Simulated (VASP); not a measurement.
**GaAs: single point with PBE**

System: GaAs, a slab with vacuum.

```xyz
4
Lattice="4.0621 0.0000 0.0000 0.0000 5.7446 0.0000 0.0000 0.0000 13.5245" Properties=species:S:1:pos:R:3 pbc="T T T"
Ga    0.0000    4.8128    6.4725
Ga    2.0310    1.9405    7.0520
As    2.0310    3.8041    5.5000
As    0.0000    0.9318    8.0245
```

```yaml
Program: VASP 6.6.1
Task: single point
Functional: PBE
Potentials_or_basis: VASP PAW PBE potentials, release 64 (Ga_d, As)
Cutoff: 520 eV
k_mesh: 8 × 5 × 1
Occupations: fermi-dirac, width 0.02 eV
Spin: no spin polarisation
```

- Largest force: 0.029 eV/Å
- Band gap on the k mesh: 1.50 eV (least direct gap 1.73 eV)

Forces in eV/Å, atoms in the order of the input:
```
Ga   0.000 -0.001  0.002
Ga   0.000 -0.001 -0.002
As   0.000  0.001 -0.029
As   0.000  0.001  0.029
```

Levels at points of the mesh, in eV from the valence-band top:
```tsv
k point	band 14	band 15	band 16	band 17	band 18	band 19	band 20	band 21	band 22	band 23
(0.00, 0.00, 0.00)	-3.19	-1.68	-1.52	-1.06	0.00	1.73	1.99	2.50	4.32	5.03
(0.50, 0.00, 0.00)	-5.46	-2.13	-2.13	-0.79	-0.79	1.74	1.74	3.08	3.08	5.56
```

It took 86 s on 1 thread of Intel(R) Xeon(R) 6975P-C (Granite Rapids), on a shared host, peak memory 0.42 GiB.
